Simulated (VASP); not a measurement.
Runs of VASP 6.6.1 on Hg. The structure is that of space group Im-3m (No. 229), or close to it. The cells are those of the table. 

```csv
task,cell,k mesh,cutoff (eV),gap on the mesh (eV),pressure (GPa),relaxed volume (Å³/atom)
relaxation of cell and atoms,"relaxed from a = 3.274 Å, angles 110.0, 110.0, 108.3°, 1 atom",16 × 16 × 16,600,none,0.0,24.17
relaxation of cell and atoms,"relaxed from a = 3.144 Å, angles 109.5°, 1 atom",16 × 16 × 16,600,none,0.0,24.14
single point,"a = 3.144 Å, angles 109.5°, 1 atom",16 × 16 × 16,520,none,(a),-
single point,"a = 3.274 Å, angles 110.0, 110.0, 108.3°, 1 atom",6 × 6 × 6,520,none,-2.9,-
```

Alike in all rows: level PBEsol; potentials or basis VASP PAW PBE potentials, release 64 (Hg); no spin polarisation; smearing gaussian 0.1 eV.

Task: Fill in the values left out.

Result: (a) 0.3.

Caveats: some runs use coarse meshes; the PAW data sets were made with another functional, which shifts forces and pressure a little; spin-orbit coupling is left out, which moves the levels of the heavy elements.

A k mesh can miss the band edges, and the runs leave out spin-orbit coupling on Hg.

A gap of «none» marks levels without a gap at the run's occupations.

Wall-clock times: PBEsol single point (2 runs), 3.9 to 37 s each; PBEsol cell relaxation (2 runs), 90 s to 5.1 min each. They ran on one MPI rank of AMD EPYC 9R45 (Zen 5). Launch command: `mpirun -np 1 vasp_std > vasp.out`. This isn't a like-for-like benchmark. The hosts were shared, so the times are rough.
